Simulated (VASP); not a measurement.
Crystal: Zn.

```
Zn
1.0
     2.79000    0.00000    0.00000
    -1.39500    2.41621    0.00000
     0.00000    0.00000    4.55607
Zn
2
Direct
  0.33333 0.66667 0.25000
  0.66667 0.33333 0.75000
```

```yaml
Program: VASP 6.6.1
Task: relaxation of cell and atoms
Functional: PBE
Potentials_or_basis: VASP PAW PBE potentials, release 64 (Zn)
Cutoff: 500 eV
k_mesh: 9 × 9 × 5
Occupations: fermi-dirac, width 0.05 eV
Spin: no spin polarisation
```

At the start: pressure -1.8 GPa; volume 15.36 Å³/atom.

Question: How do energy, volume and symmetry change on relaxing?

Answer: Over 6 steps the energy falls by 3.4 meV/atom and the volume is 14.94 Å³/atom (-2.7 %); space group P6_3/mmc (No. 194, to 0.1 Å) before and after.

Step by step:
```tsv
step	energy change (eV)	largest force (eV/Å)	pressure (GPa)	volume (Å³)
1	0.0000	0.0000	-1.80	30.71
2	-0.0059	0.0000	-0.16	29.95
3	-0.0060	0.0000	0.12	29.83
4	-0.0060	0.0000	0.17	29.82
5	-0.0064	0.0000	0.19	29.84
6	-0.0068	0.0000	0.25	29.88
```

Final structure:
```yaml
crystal:
  lattice:
    - [2.78133, 0.00000, 0.00000]
    - [-1.39067, 2.40871, 0.00000]
    - [0.00000, 0.00000, 4.45979]
  atoms:
    - { symbol: Zn, position: [0.33333, 0.66667, 0.25000] }
    - { symbol: Zn, position: [0.66667, 0.33333, 0.75000] }
```

Run time: the PBE cell relaxation behind this (2 atoms in its input) needed 53 s of wall time on one MPI rank of Intel Xeon 8481C. Launch command: `mpirun -np 1 vasp_std > vasp.out`. The host was shared with other jobs.
